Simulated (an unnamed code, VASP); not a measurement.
## Ca: VASP beside the unnamed code

```xyz
6
Lattice="3.9004 0.0000 0.0000 -1.9502 3.3779 0.0000 0.0000 0.0000 19.2339" Properties=species:S:1:pos:R:3 pbc="T T T"
Ca    1.9502    1.1260   17.6369
Ca    0.0000    0.0000    4.8085
Ca    1.9502    1.1260   11.2139
Ca    0.0000    2.2519    8.0199
Ca    0.0000    0.0000   14.4254
Ca    0.0000    2.2519    1.5970
```

Alike in both runs: task single point; functional PBE; k mesh 12 × 12 × 2; occupations gaussian, width 0.1 eV; no spin polarisation.

|  | VASP | unnamed code |
| --- | --- | --- |
| version | VASP 6.6.1 | unnamed code |
| potentials or method | VASP PAW PBE potentials, release 64 (Ca_sv) | scalar-relativistic, plane waves, PAW |
| plane-wave cutoff (eV) | 520 | 420 |
| valence electrons in the cell | 60 | 60 |

|  | VASP | unnamed code | unnamed code less VASP |
| --- | --- | --- | --- |
| gap on the k mesh at the Fermi level (eV) | none | none | - |
| pressure (GPa) | 0.0 | 0.0 | -0.01 |

A gap of «none» marks a metal or a gap that the smearing closes.

Cost of the runs:

- unnamed code: 103 s of wall time on 1 thread of an Intel Xeon at 2.7 GHz, started by `dft run input.yaml --threads 1 --pin off --max-ram 2560MiB --backend cpu --events-out ev --progress --plain --runs-dir out`.

Each time is that of a single run on a shared host, so it is rough. A run may also have computed things that aren't shown. The unnamed code was a development build. These times show the scale of the cost.
